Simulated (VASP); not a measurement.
The system is BaO.

```
CELL_PARAMETERS angstrom
0.00000 2.79039 2.79039
2.79039 0.00000 2.79039
2.79039 2.79039 0.00000
ATOMIC_POSITIONS crystal
Ba 0.00000 0.00000 0.00000
O 0.50000 0.50000 0.50000
```

- Program: VASP 6.6.1
- Task: relaxation of cell and atoms
- Functional: LDA
- Potentials or basis: VASP PAW LDA potentials, release 64 (Ba_sv, O)
- Cutoff: 600 eV
- k mesh: 8 × 8 × 8
- Occupations: gaussian, width 0.02 eV
- Spin: no spin polarisation

At the start: pressure -4.2 GPa; volume 21.73 Å³/atom.

Q: Where does the relaxation end?

A: Over 3 steps the energy falls by 16.1 meV/atom and the volume is 20.55 Å³/atom (-5.4 %); space group Fm-3m (No. 225, to 0.1 Å) before and after.

Step by step:
```
step  energy change (eV)  largest force (eV/Å)  pressure (GPa)  volume (Å³)
   1              0.0000                0.0000           -4.15        43.45
   2             -0.0243                0.0000            2.41        40.01
   3             -0.0322                0.0000            0.00        41.09
```

Final structure:
```cif
data_structure
_symmetry_space_group_name_H-M 'P 1'
_symmetry_Int_Tables_number 1
_cell_length_a 3.8735
_cell_length_b 3.8735
_cell_length_c 3.8735
_cell_angle_alpha 60.000
_cell_angle_beta 60.000
_cell_angle_gamma 60.000
_cell_volume 41.09
loop_
_atom_site_label
_atom_site_type_symbol
_atom_site_fract_x
_atom_site_fract_y
_atom_site_fract_z
_atom_site_occupancy
Ba1 Ba 0.00000 0.00000 0.00000 1
O1 O 0.50000 0.50000 0.50000 1
```

Time and hardware: the LDA cell relaxation behind this (2 atoms in its input) needed 32 s of wall time on one MPI rank of Intel Xeon Platinum 8488C (Sapphire Rapids). The command was `mpirun -np 1 vasp_std > vasp.out`. The host was shared with other jobs, which can slow a run.
